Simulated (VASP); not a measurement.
A run of VASP 6.6.1 is set up as follows.

Contents of INCAR:

```
SYSTEM = ZnS
PREC = Accurate ; ENCUT = 400
EDIFF = 1E-6 ; ISMEAR = 0
SIGMA = 0.03 ; LREAL = .FALSE.
LASPH = .TRUE. ; NELM = 120
ALGO = Normal ; ISIF = 2
LWAVE = .FALSE. ; LCHARG = .TRUE.
GGA = PE ; LELF = .TRUE.
LVHAR = .TRUE. ; NBANDS = 86
GGA_COMPAT = .FALSE.
```

The input KPOINTS:

```
regular mesh
0
G
  6 6 2
  0 0 0
```

Contents of POSCAR:

```
ZnS
1.0
    3.8492409307      0.0000000000      0.0000000000
   -1.9246204653      3.3335404312      0.0000000000
    0.0000000000      0.0000000000     25.1431338450
Zn S
8 8
Direct
    0.0000000000      0.0000000000      0.0000000303
    0.3333333333      0.6666666667      0.1250000454
    0.6666666667      0.3333333333      0.2500000604
    0.0000000000      0.0000000000      0.3750000756
    0.3333333333      0.6666666667      0.5000000303
    0.0000000000      0.0000000000      0.6250000454
    0.6666666667      0.3333333333      0.7500000605
    0.3333333333      0.6666666667      0.8750000756
    0.0000000000      0.0000000000      0.0937500315
    0.3333333333      0.6666666667      0.2187500467
    0.6666666667      0.3333333333      0.3437500618
    0.0000000000      0.0000000000      0.4687500768
    0.3333333333      0.6666666667      0.5937500315
    0.0000000000      0.0000000000      0.7187500467
    0.6666666667      0.3333333333      0.8437500618
    0.3333333333      0.6666666667      0.9687500768
```

Potentials or basis: VASP PAW PBE potentials, release 64 (Zn, S).

The run is started by

```bash
$ cat potpaw_PBE.64/Zn/POTCAR potpaw_PBE.64/S/POTCAR > POTCAR
$ mpirun -np 1 vasp_std > vasp.out
```

Q: What does it give for the band gap on the k mesh?

A: 2.03 eV.

Q: Estimate the largest force.

A: 0.027 eV/Å.

Q: What does it give for the pressure?

A: -0.1 GPa.

Forces on the atoms (eV/Å):
```
Zn   0.000  0.000 -0.006
Zn   0.000  0.000  0.006
Zn   0.000  0.000 -0.002
Zn   0.000  0.000 -0.001
Zn   0.000  0.000 -0.006
Zn   0.000  0.000  0.006
Zn   0.000  0.000 -0.002
Zn   0.000  0.000 -0.001
S    0.000  0.000  0.027
S    0.000  0.000 -0.002
S    0.000  0.000  0.001
S    0.000  0.000 -0.024
S    0.000  0.000  0.027
S    0.000  0.000 -0.002
S    0.000  0.000  0.001
S    0.000  0.000 -0.024
```

Cost: the PBE single point behind this (16 atoms in its input) took 9 min (wall time) on one MPI rank of virtual AMD Turin. The host was shared with other jobs, which can slow a run.
